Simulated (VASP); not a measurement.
# Cr (P6_3/mmc) in VASP: single point with LDA

Aim: the single point of Cr with LDA.

Program: VASP 6.6.1. These are calculated values, not measurements. Logs are shortened: lines on timing, memory, paths and dates and some standing lists are left out, and cuts for length are marked.

## (1) The cell of the first run

It takes space group P6_3/mmc (No. 194, hexagonal). Conventional cell: a = 2.802 Å, b = 2.802 Å, c = 4.552 Å, α = 90.00°, β = 90.00°, γ = 120.00°. Within 3.7 Å of Cr (site symmetry -6m2) lie 12 Cr at 2.79 to 2.80 Å.

This isn't the form of Cr at room conditions, which is bcc.

## (2) Single point, LDA (15.47 Å³/atom)

The input, INCAR:

```
PREC     = Accurate       # precision mode
ENCUT    = 700            # plane-wave cutoff, eV
EDIFF    = 1E-6           # SCF threshold, eV
ISMEAR   = -1             # smearing method
SIGMA    = 0.03           # smearing width, eV
LREAL    = F              # projectors in reciprocal space
LASPH    = T              # aspherical terms in the spheres
NELM     = 120            # most SCF steps
ALGO     = Normal         # electronic algorithm
ISIF     = 2              # what is computed and relaxed
LWAVE    = F              # write WAVECAR
LCHARG   = F              # write CHGCAR
NBANDS   = 21             # bands
GGA_COMPAT= F
```

The input, KPOINTS:

```
regular mesh
0
Gamma
  12 12 7
```

The input, POSCAR:

```
Cr
1.0
    2.8016082334      0.0000000000      0.0000000000
   -1.4008041167      2.4262639016      0.0000000000
    0.0000000000      0.0000000000      4.5523553092
Cr
2
Direct
    0.3333333333      0.6666666667      0.2500000000
    0.6666666667      0.3333333333      0.7500000000
```

Potentials or basis: VASP PAW LDA potentials, release 64 (Cr_sv).

The run is started by

```
cat potpaw_LDA.64/Cr_sv/POTCAR > POTCAR
mpirun -np 1 vasp_std > vasp.out
```

OUTCAR:

```text
PREC = Accurate
   ENCUT = 700
   EDIFF = 1E-6
   ISMEAR = -1
   LREAL = F
   LASPH = T
   NELM = 120
   ISIF = 2

 ion  position               nearest neighbor table
   1  0.333  0.667  0.250-   2 2.79   2 2.79   2 2.79   2 2.79   2 2.79   2 2.79
   2  0.667  0.333  0.750-   1 2.79   1 2.79   1 2.79   1 2.79   1 2.79   1 2.79

  LATTYP: Found a hexagonal cell.
 ALAT       =     2.8016082334
 C/A-ratio  =     1.6249078850

  Lattice vectors:

 A1 = (   2.8016082334,   0.0000000000,   0.0000000000)
 A2 = (  -1.4008041167,   2.4262639016,   0.0000000000)
 A3 = (   0.0000000000,   0.0000000000,   4.5523553092)

Analysis of symmetry for initial positions (statically):
=====================================================================
 Subroutine PRICEL returns:
 Original cell was already a primitive cell.

 Routine SETGRP: Setting up the symmetry group for a
 hexagonal supercell.

 Subroutine GETGRP returns: Found 24 space group operations
 (whereof 12 operations were pure point group operations)
 out of a pool of 24 trial point group operations.

The static configuration has the point symmetry D_3d.
 The point group associated with its full space group is D_6h.

Analysis of symmetry for dynamics (positions and initial velocities):
=====================================================================
 Subroutine PRICEL returns:
 Original cell was already a primitive cell.

 Routine SETGRP: Setting up the symmetry group for a
 hexagonal supercell.

 Subroutine GETGRP returns: Found 24 space group operations
 (whereof 12 operations were pure point group operations)
 out of a pool of 24 trial point group operations.

The dynamic configuration has the point symmetry D_3d.
 The point group associated with its full space group is D_6h.

 Subroutine INISYM returns: Found 24 space group operations
 (whereof 12 operations are pure point group operations),
 and found     1 'primitive' translations

----------------------------------------------------------------------------------------

                                     Primitive cell

  volume of cell :      30.9444

  direct lattice vectors                    reciprocal lattice vectors
     2.801608233  0.000000000  0.000000000     0.356937843  0.206078160  0.000000000
    -1.400804117  2.426263902  0.000000000     0.000000000  0.412156320  0.000000000
     0.000000000  0.000000000  4.552355309     0.000000000  0.000000000  0.219666509

  length of vectors
[... 79 lines left out ...]
   LASPH  =      T    aspherical Exc in radial PAW
   ENCUT  =  700.0 eV  51.45 Ry    7.17 a.u.   6.04  6.04  9.82*2*pi/ulx,y,z
   NELM   =    120;   NELMIN=  2; NELMDL= -5     # of ELM steps
   EDIFF  = 0.1E-05   stopping-criterion for ELM
   LREAL  =      F    real-space projection
   EDIFFG = 0.1E-04   stopping-criterion for IOM
   NSW    =      0    number of steps for IOM
   IBRION =     -1    ionic relax: 0-MD 1-quasi-New 2-CG
   NFREE  =      0    steps in history (QN), initial steepest desc. (CG)
   ISIF   =      2    stress and relaxation
   ISYM   =      2    0-nonsym 1-usesym 2-fastsym
   POTIM  = 0.5000    time-step for ionic-motion
   TEBEG  =    0.0;   TEEND  =   0.0 temperature during run
   PSTRESS=    0.0 pullay stress
   NELECT =      28.0000    total number of electrons
   NUPDOWN=      -1.0000    fix difference up-down
   EMIN   =  10.00;   EMAX   =-10.00  energy-range for DOS
   EFERMI =   0.00;   METHOD = LEGACY
   ISMEAR =    -1;   SIGMA  =   0.03  broadening in eV -4-tet -1-fermi 0-gaus
   EFERMI_NEDOS =   21; number of points for ismear=-14 and -15
   IALGO  =     38    algorithm
   IMIX   =      4    mixing-type and parameters
     AMIX     =   0.40;   BMIX     =  1.00
     AMIX_MAG =   1.60;   BMIX_MAG =  1.00
  volume/ion in A,a.u.               =      15.47       104.41
  Fermi-wavevector in a.u.,A,eV,Ry     =   1.583435  2.992259 34.113441  2.507267
  Thomas-Fermi vector in A             =   2.683206
   LORBIT       =      0    0 simple, 1 ext, 2 COOP (PROOUT), +10 PAW based schemes
   GGA     = CA    functional components
   LHFCALC =     F    Hartree Fock is set to
   AEXX    =    0.0000 exact exchange contribution
   IVDW    =     0    specifies the selected vdW correction
   LEPSILON=     F    determine dielectric tensor
   LRPA    =     F    only Hartree local field effects (RPA)
 non-spin polarized calculation
  energy-cutoff  :      700.00
  volume of cell :       30.94
 maximum number of plane-waves:      1320
   NGX = 13   NGY = 13   NGZ = 19

 number of electron      28.0000005 magnetization

 Free energy of the ion-electron system (eV)
  ---------------------------------------------------
  ext. energy  EPLUGINS =         0.00000000
  ---------------------------------------------------
  free energy    TOTEN  =       -18.80461781 eV

  energy without entropy =      -18.78383924  energy(sigma->0) =      -18.79422853

 E-fermi :   9.1056     XC(G=0): -12.4105

 val. band max:        9.0991083251   @ k =   0.4167   0.0000   0.0000
 cond. band min:       9.1079932827   @ k =   0.0833   0.0833   0.1429
 fundamental gap:      0.0088849576
 Fermi energy:         9.1055544103

 k-point     1 :       0.0000    0.0000    0.0000
  band No.  band energies     occupation
      1     -61.6262      2.00000
      2     -61.5635      2.00000
      3     -33.5195      2.00000
      4     -33.2382      2.00000
      5     -33.2382      2.00000
      6     -33.1870      2.00000
[... 565 lines left out ...]
     20      14.0276      0.00000
     21      17.5405      0.00000

 [... further k-points ...]

------------------------ aborting loop because EDIFF is reached ----------------------------------------

  FORCE on cell =-STRESS in cart. coord.  units (eV):
  Direction    XX          YY          ZZ          XY          YZ          ZX
  --------------------------------------------------------------------------------------
  -------------------------------------------------------------------------------------
  Total       -9.1437865     -9.1437865     -7.8211191      0.0000000      0.0000000      0.0000000
  in kB     -473.4292257   -473.4292257   -404.9467249      0.0000000      0.0000000      0.0000000
  external PRESSURE =    -450.6017255 kB  Pullay stress =       0.0000000 kB

 VOLUME and BASIS-vectors are now :
 -----------------------------------------------------------------------------
  energy-cutoff  :      700.00
  volume of cell :       30.94
      direct lattice vectors                 reciprocal lattice vectors
     2.801608233  0.000000000  0.000000000     0.356937843  0.206078160  0.000000000
    -1.400804117  2.426263902  0.000000000     0.000000000  0.412156320  0.000000000
     0.000000000  0.000000000  4.552355309     0.000000000  0.000000000  0.219666509

 POSITION                                       TOTAL-FORCE (eV/Angst)
 -----------------------------------------------------------------------------------
     -0.00000      1.61751      1.13809        -0.000000      0.000000      0.000000
      1.40080      0.80875      3.41427         0.000000     -0.000000      0.000000
 -----------------------------------------------------------------------------------
    total drift:                               -0.000000      0.000000     -0.000000

  FREE ENERGIE OF THE ION-ELECTRON SYSTEM (eV)
  ---------------------------------------------------
  free  energy   TOTEN  =       -18.8046178134 eV

  energy  without entropy=      -18.7838392416  energy(sigma->0) =      -18.79422853
```

stdout:

```text
POSCAR found type information on POSCAR Cr
 POSCAR found :  1 types and       2 ions
 scaLAPACK will be used
 LDA part: xc-table for (Slater(with rela. corr.)+CA(PZ))
 , standard interpolation
 POSCAR, INCAR and KPOINTS ok, starting setup
 FFT: planning ... GRIDC
 FFT: planning ... GRID_SOFT
 FFT: planning ... GRID
 WAVECAR not read
 entering main loop
```

It took 20 s on 1 thread of Intel Xeon 6975P-C (Granite Rapids), shared host; peak memory 0.17 GiB.

Results:

- Free energy: -18.8046 eV
- Pressure: -45.1 GPa
- Band gap on the k mesh: zero (bands 14 and 15 overlap by 0.78 eV)

Levels at points of the mesh, in eV from the Fermi level:
```tsv
k point	band 11	band 12	band 13	band 14	band 15	band 16	band 17	band 18
(0.00, 0.00, 0.00)	-0.26	-0.26	-0.26	0.07	0.07	0.47	0.47	0.55
(0.50, 0.00, 0.00)	-2.22	-0.85	-0.38	-0.31	0.07	1.71	1.81	1.86
```

Caveat: the stress differs along the axes, from -47 to -40 GPa; the run has no spin polarisation.
